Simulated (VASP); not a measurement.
# Mg3HO3 in VASP: single point with PBEsol

Aim: the single point of Mg3HO3 with PBEsol.

Program: VASP 6.6.1. These are calculated values, not measurements. Logs are shortened: lines on timing, memory, paths and dates and some standing lists are left out, and cuts for length are marked.

## Step 1: The cell of the first run

The cell holds a slab with vacuum, 7 atoms: a = 2.980 Å, b = 2.980 Å, c = 21.240 Å, α = 90.00°, β = 90.00°, γ = 90.00°.

## Step 2: Single point, PBEsol, collinear spin

Contents of INCAR:

```
SYSTEM = Mg3HO3
PREC = Accurate
ENCUT = 520
EDIFF = 1E-6
ISMEAR = 0
SIGMA = 0.05
LREAL = .FALSE.
LASPH = .TRUE.
NELM = 200
ALGO = Normal
ISIF = 2
LWAVE = .FALSE.
LCHARG = .FALSE.
ISPIN = 2
MAGMOM = 0 0 0 0 0 0 1
LORBIT = 11
LDIPOL = .TRUE.
IDIPOL = 3
DIPOL = 0.5 0.5 0.310
GGA = PS
NBANDS = 26
GGA_COMPAT = .FALSE.
NELMDL = -8
```

Contents of KPOINTS:

```
regular mesh
0
G
  9 9 1
  0 0 0
```

Contents of POSCAR:

```
Mg3HO3
1.0
    2.9804137519      0.0000000000      0.0000000000
    0.0000000000      2.9804137519      0.0000000000
    0.0000000000      0.0000000000     21.2399431533
Mg O H
3 3 1
Direct
    0.5000000000      0.5000000000      0.1883244212
    0.0000000000      0.0000000000      0.2877909891
    0.5000000000      0.5000000000      0.3857349348
    0.0000000000      0.0000000000      0.1883244212
    0.5000000000      0.5000000000      0.2873494718
    0.0000000000      0.0000000000      0.3879456312
    0.3333333333      0.0000000000      0.4411472802
```

Potentials or basis: VASP PAW PBE potentials, release 64 (Mg, O, H).

Command:

```sh
cat potpaw_PBE.64/Mg/POTCAR potpaw_PBE.64/O/POTCAR potpaw_PBE.64/H/POTCAR > POTCAR
mpirun -np 1 vasp_std > vasp.out
```

OUTCAR:

```text
SYSTEM = Mg3HO3
   PREC = Accurate
   ENCUT = 520
   EDIFF = 1E-6
   ISMEAR = 0
   LREAL = .FALSE.
   LASPH = .TRUE.
   NELM = 200
   ISIF = 2
   ISPIN = 2
   LORBIT = 11
   GGA = PS
   NELMDL = -8

 ion  position               nearest neighbor table
   1  0.500  0.500  0.188-   5 2.10   4 2.11   4 2.11   4 2.11   4 2.11   2 2.98   2 2.98   2 2.98
                             2 2.98
   2  0.000  0.000  0.288-   5 2.11   5 2.11   5 2.11   5 2.11   4 2.11   6 2.13   3 2.96   3 2.96
                             3 2.96   3 2.96   1 2.98   1 2.98   1 2.98   1 2.98
   3  0.500  0.500  0.386-   7 1.96   7 1.96   5 2.09   6 2.11   6 2.11   6 2.11   6 2.11   2 2.96
                             2 2.96   2 2.96   2 2.96
   4  0.000  0.000  0.188-   1 2.11   1 2.11   1 2.11   1 2.11   2 2.11
   5  0.500  0.500  0.287-   3 2.09   1 2.10   2 2.11   2 2.11   2 2.11   2 2.11
   6  0.000  0.000  0.388-   3 2.11   3 2.11   3 2.11   3 2.11   2 2.13
   7  0.333  0.000  0.441-   3 1.96   3 1.96

  LATTYP: Found a simple tetragonal cell.
 ALAT       =     2.9804137519
 C/A-ratio  =     7.1265082372

  Lattice vectors:

 A1 = (   2.9804137519,   0.0000000000,   0.0000000000)
 A2 = (   0.0000000000,   2.9804137519,   0.0000000000)
 A3 = (   0.0000000000,   0.0000000000,  21.2399431533)

Analysis of symmetry for initial positions (statically):
=====================================================================
 Subroutine PRICEL returns:
 Original cell was already a primitive cell.

 Routine SETGRP: Setting up the symmetry group for a
 simple tetragonal supercell.

 Subroutine GETGRP returns: Found  2 space group operations
 (whereof  2 operations were pure point group operations)
 out of a pool of 16 trial point group operations.

The static configuration has the point symmetry C_1h.

Analysis of symmetry for dynamics (positions and initial velocities):
=====================================================================
 Subroutine PRICEL returns:
 Original cell was already a primitive cell.

 Routine SETGRP: Setting up the symmetry group for a
 simple tetragonal supercell.

 Subroutine GETGRP returns: Found  2 space group operations
 (whereof  2 operations were pure point group operations)
 out of a pool of 16 trial point group operations.

The dynamic configuration has the point symmetry C_1h.

Analysis of structural, dynamic, and magnetic symmetry:
=====================================================================
 Subroutine PRICEL returns:
 Original cell was already a primitive cell.

 Routine SETGRP: Setting up the symmetry group for a
 simple tetragonal supercell.

 Subroutine GETGRP returns: Found  2 space group operations
 (whereof  2 operations were pure point group operations)
 out of a pool of 16 trial point group operations.

The overall configuration has the point symmetry C_1h.

 Subroutine INISYM returns: Found  2 space group operations
 (whereof  2 operations are pure point group operations),
 and found     1 'primitive' translations

----------------------------------------------------------------------------------------

                                     Primitive cell

  volume of cell :     188.6716

  direct lattice vectors                    reciprocal lattice vectors
     2.980413752  0.000000000  0.000000000     0.335523885  0.000000000  0.000000000
     0.000000000  2.980413752  0.000000000     0.000000000  0.335523885  0.000000000
     0.000000000  0.000000000 21.239943153     0.000000000  0.000000000  0.047081105

  length of vectors
     2.980413752  2.980413752 21.239943153     0.335523885  0.335523885  0.047081105

  position of ions in fractional coordinates (direct lattice)
     0.500000000  0.500000000  0.188324421
     0.000000000  0.000000000  0.287790989
     0.500000000  0.500000000  0.385734935
     0.000000000  0.000000000  0.188324421
     0.500000000  0.500000000  0.287349472
     0.000000000  0.000000000  0.387945631
     0.333333333  0.000000000  0.441147280

  ion indices of the primitive-cell ions
   primitive index   ion index
                 1           1
                 2           2
                 3           3
[... 64 lines left out ...]
   NGXF,Y,Z  is equivalent  to a cutoff of  26.77, 26.77, 25.05 a.u.
 SYSTEM =  Mg3HO3
   PREC   = accura    normal or accurate (medium, high low for compatibility)
   ISTART =      0    job   : 0-new  1-cont  2-samecut
   ICHARG =      2    charge: 1-file 2-atom 10-const
   ISPIN  =      2    spin polarized calculation?
   LNONCOLLINEAR =      F non collinear calculations
   LSORBIT =      F    spin-orbit coupling
   LASPH  =      T    aspherical Exc in radial PAW
   ENCUT  =  520.0 eV  38.22 Ry    6.18 a.u.   5.54  5.54 39.49*2*pi/ulx,y,z
   NELM   =    200;   NELMIN=  2; NELMDL= -8     # of ELM steps
   EDIFF  = 0.1E-05   stopping-criterion for ELM
   LREAL  =      F    real-space projection
   EDIFFG = 0.1E-04   stopping-criterion for IOM
   NSW    =      0    number of steps for IOM
   IBRION =     -1    ionic relax: 0-MD 1-quasi-New 2-CG
   NFREE  =      0    steps in history (QN), initial steepest desc. (CG)
   ISIF   =      2    stress and relaxation
   ISYM   =      2    0-nonsym 1-usesym 2-fastsym
   POTIM  = 0.5000    time-step for ionic-motion
   TEBEG  =    0.0;   TEEND  =   0.0 temperature during run
   PSTRESS=    0.0 pullay stress
   NELECT =      25.0000    total number of electrons
   NUPDOWN=      -1.0000    fix difference up-down
   EMIN   =  10.00;   EMAX   =-10.00  energy-range for DOS
   EFERMI =   0.00;   METHOD = LEGACY
   ISMEAR =     0;   SIGMA  =   0.05  broadening in eV -4-tet -1-fermi 0-gaus
   EFERMI_NEDOS =   21; number of points for ismear=-14 and -15
   IALGO  =     38    algorithm
   IMIX   =      4    mixing-type and parameters
     AMIX     =   0.40;   BMIX     =  1.00
     AMIX_MAG =   1.60;   BMIX_MAG =  1.00
  volume/ion in A,a.u.               =      26.95       181.89
  Fermi-wavevector in a.u.,A,eV,Ry     =   0.834615  1.577193  9.477569  0.696582
  Thomas-Fermi vector in A             =   1.948036
   LORBIT       =     11    0 simple, 1 ext, 2 COOP (PROOUT), +10 PAW based schemes
   GGA     = PS    functional components
   LHFCALC =     F    Hartree Fock is set to
   AEXX    =    0.0000 exact exchange contribution
   IVDW    =     0    specifies the selected vdW correction
   LEPSILON=     F    determine dielectric tensor
   LRPA    =     F    only Hartree local field effects (RPA)
 spin polarized calculation
 Gauss-broadening in eV      SIGMA  =   0.05
  energy-cutoff  :      520.00
  volume of cell :      188.67
 maximum number of plane-waves:      5143
 NGX is ok and might be reduce to    24

 dipolmoment           0.000000      0.000000     -0.000007 electrons x Angstroem

 number of electron      24.9999986 magnetization       0.7233281

 dipolmoment           0.000000      0.000000      0.153384 electrons x Angstroem

 Free energy of the ion-electron system (eV)
  ---------------------------------------------------
  ext. energy  EPLUGINS =         0.00000000
  ---------------------------------------------------
  free energy    TOTEN  =       -37.18149134 eV

  energy without entropy =      -37.18066011  energy(sigma->0) =      -37.18107572

 E-fermi :  -0.0737     XC(G=0):  -4.3423

 val. band max:       -0.1493754274   @ k =   0.0000   0.2222   0.0000
 cond. band min:      -0.0316226903   @ k =   0.4444   0.4444   0.0000
 fundamental gap:      0.1177527370
 Fermi energy:        -0.0737298684

 spin component 1

 k-point     1 :       0.0000    0.0000    0.0000
  band No.  band energies     occupation
      1     -20.7248      1.00000
      2     -20.0807      1.00000
      3     -19.3809      1.00000
      4      -8.0029      1.00000
      5      -6.6483      1.00000
      6      -5.0899      1.00000
[... 637 lines left out ...]
     23       8.5291      0.00000
     24       8.7333      0.00000

 [... further k-points ...]

 spin component 2

 k-point     1 :       0.0000    0.0000    0.0000
  band No.  band energies     occupation
      1     -20.5815      1.00000
      2     -19.9023      1.00000
      3     -19.3512      1.00000
      4      -7.5206      1.00000
      5      -6.4077      1.00000
      6      -4.9544      1.00000
[... 637 lines left out ...]
     23       8.6700      0.00000
     24       8.8296      0.00000

 [... further k-points ...]

 [bands above 24 left out]

------------------------ aborting loop because EDIFF is reached ----------------------------------------

 vacuum level on the upper side and lower side of the slab       (xc-potential included)         1.528        -1.490

  FORCE on cell =-STRESS in cart. coord.  units (eV):
  Direction    XX          YY          ZZ          XY          YZ          ZX
  --------------------------------------------------------------------------------------
  -------------------------------------------------------------------------------------
  Total       -0.8300602     -1.7593286      1.5514136      0.0000000      0.0000000     -0.5489541
  in kB       -7.0487756    -14.9400162     13.1744266      0.0000000      0.0000000     -4.6616549
  external PRESSURE =      -2.9381217 kB  Pullay stress =       0.0000000 kB

 VOLUME and BASIS-vectors are now :
 -----------------------------------------------------------------------------
  energy-cutoff  :      520.00
  volume of cell :      188.67
      direct lattice vectors                 reciprocal lattice vectors
     2.980413752  0.000000000  0.000000000     0.335523885  0.000000000  0.000000000
     0.000000000  2.980413752  0.000000000     0.000000000  0.335523885  0.000000000
     0.000000000  0.000000000 21.239943153     0.000000000  0.000000000  0.047081105

 POSITION                                       TOTAL-FORCE (eV/Angst)
 -----------------------------------------------------------------------------------
      1.49021      1.49021      4.00000         0.001203      0.000000      0.334771
      0.00000      0.00000      6.11266         0.048979      0.000000     -0.326946
      1.49021      1.49021      8.19299         0.312875      0.000000      0.504735
      0.00000      0.00000      4.00000         0.001854      0.000000     -0.346284
      1.49021      1.49021      6.10329         0.036142      0.000000      0.111244
      0.00000      0.00000      8.23994        -0.101342      0.000000     -1.286557
      0.99347      0.00000      9.36994        -0.299710      0.000000      1.009037
 -----------------------------------------------------------------------------------
    total drift:                               -0.000004     -0.000000      0.000877

  FREE ENERGIE OF THE ION-ELECTRON SYSTEM (eV)
  ---------------------------------------------------
  free  energy   TOTEN  =       -37.1814913421 eV

  energy  without entropy=      -37.1806601064  energy(sigma->0) =      -37.18107572

 vacuum level on the upper side and lower side of the slab         4.629         1.556

 total charge

# of ion       s       p       d       tot
------------------------------------------
    1        0.146   0.159   0.066   0.371
    2        0.154   0.181   0.079   0.414
    3        0.153   0.173   0.072   0.399
    4        1.539   3.489   0.000   5.027
    5        1.540   3.537   0.000   5.078
    6        1.570   3.453   0.000   5.023
    7        0.437   0.017   0.000   0.453
--------------------------------------------------
tot          5.539  11.009   0.218  16.766

 magnetization (x)

# of ion       s       p       d       tot
------------------------------------------
    1       -0.001   0.000   0.000  -0.000
    2        0.001   0.003   0.001   0.005
    3        0.001   0.009   0.005   0.015
    4       -0.000   0.000   0.000   0.000
    5       -0.000   0.008   0.000   0.008
    6        0.022   0.166   0.000   0.188
    7        0.164   0.003   0.000   0.167
--------------------------------------------------
tot          0.186   0.190   0.006   0.382
```

It took 12 min on 1 thread of Oxide Virtual Turin-like, shared host; peak memory 0.42 GiB.

Results:

- Free energy: -37.1815 eV
- Largest force: 1.291 eV/Å
- Net moment: 0.72 μB per cell
- Site moments: Mg -0.00, +0.01 (each value once); O +0.00, +0.01, +0.19; H +0.17 μB
- Valence electrons inside the program's atomic spheres: Mg 0.37, 0.41, 0.40; O 5.03, 5.08, 5.02; H 0.45

Forces in eV/Å, atoms in the order of the input:
```
Mg   0.001  0.000  0.335
Mg   0.049  0.000 -0.327
Mg   0.313  0.000  0.505
O    0.002  0.000 -0.346
O    0.036  0.000  0.111
O   -0.101  0.000 -1.287
H   -0.300  0.000  1.009
```

Levels at points of the mesh, in eV from the Fermi level:
Spin up:
| k point | band 10 | band 11 | band 12 | band 13 | band 14 | band 15 | band 16 | band 17 |
| --- | --- | --- | --- | --- | --- | --- | --- | --- |
| (0.00, 0.00, 0.00) | -4.25 | -3.74 | -3.72 | -1.76 | 0.05 | 1.82 | 2.92 | 3.67 |
Spin down:
| k point | band 8 | band 9 | band 10 | band 11 | band 12 | band 13 | band 14 | band 15 | band 16 | band 17 |
| --- | --- | --- | --- | --- | --- | --- | --- | --- | --- | --- |
| (0.00, 0.00, 0.00) | -4.63 | -4.16 | -4.13 | -3.71 | -3.69 | -0.85 | 0.12 | 1.76 | 2.99 | 3.78 |

Caveat: a moment this small can come from the mesh or the smearing; the PAW data sets were made with another functional, which shifts forces and pressure a little.
